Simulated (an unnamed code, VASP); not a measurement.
## One calculation of TiSi3O8, two programs

```
CELL_PARAMETERS angstrom
2.88588 0.00000 0.00000
0.00000 6.26205 0.00000
0.00000 0.00000 6.86973
ATOMIC_POSITIONS crystal
Si 0.00000 0.74832 0.96130
Si 0.50000 0.00000 0.51444
Si 0.00000 0.25168 0.96130
O 0.50000 0.78722 0.64991
O 0.50000 0.71878 0.07202
O 0.00000 0.00000 0.39527
O 0.00000 0.00000 0.90538
O 0.50000 0.21278 0.64991
O 0.50000 0.28122 0.07202
O 0.00000 0.50000 0.41549
O 0.00000 0.50000 0.83185
Ti 0.50000 0.50000 0.57113
```

Alike in both runs: task single point; functional HSE06; k mesh 6 × 2 × 2; no spin polarisation.

```csv
,VASP,unnamed code
version,VASP 6.6.1,unnamed code
potentials or method,"VASP PAW PBE potentials, release 64 (Si, O, Ti_sv)","plane waves, PAW"
plane-wave cutoff (eV),520,420
occupations,"gaussian, width 0.01 eV",fixed
valence electrons in the cell,72,72
```

The unnamed code gave:

```
gap on the k mesh at the Fermi level (eV) : 5.10
pressure (GPa)                            : -1.0
rms of the force components (eV/Å)        : 0.103
```

**Question.** What did VASP give for the same quantities?

**Answer.** gap on the k mesh at the Fermi level (eV): 5.07; pressure (GPa): -0.8; rms of the force components (eV/Å): 0.083.

The unnamed code's warnings: stress exchange threshold loose, stress scf threshold loose.

The k mesh is coarse, so the values compare programs but aren't converged.

Run times:

|  | VASP | unnamed code |
| --- | --- | --- |
| wall time | not given | 36 s |
| run on | 4 cores (one MPI rank each) | 2 threads |
| processor | AMD EPYC 9R14 (Zen 4) | AMD EPYC 7R13 (Zen 3) |
| GPUs | none | 1 NVIDIA H100 GPU |
| launch command | `mpirun -np 4 vasp_std > vasp.out` | not recorded |

Each time is that of a single run on a host shared with other jobs, which can slow it. A time includes anything else that the run computed. The unnamed code was a development build.
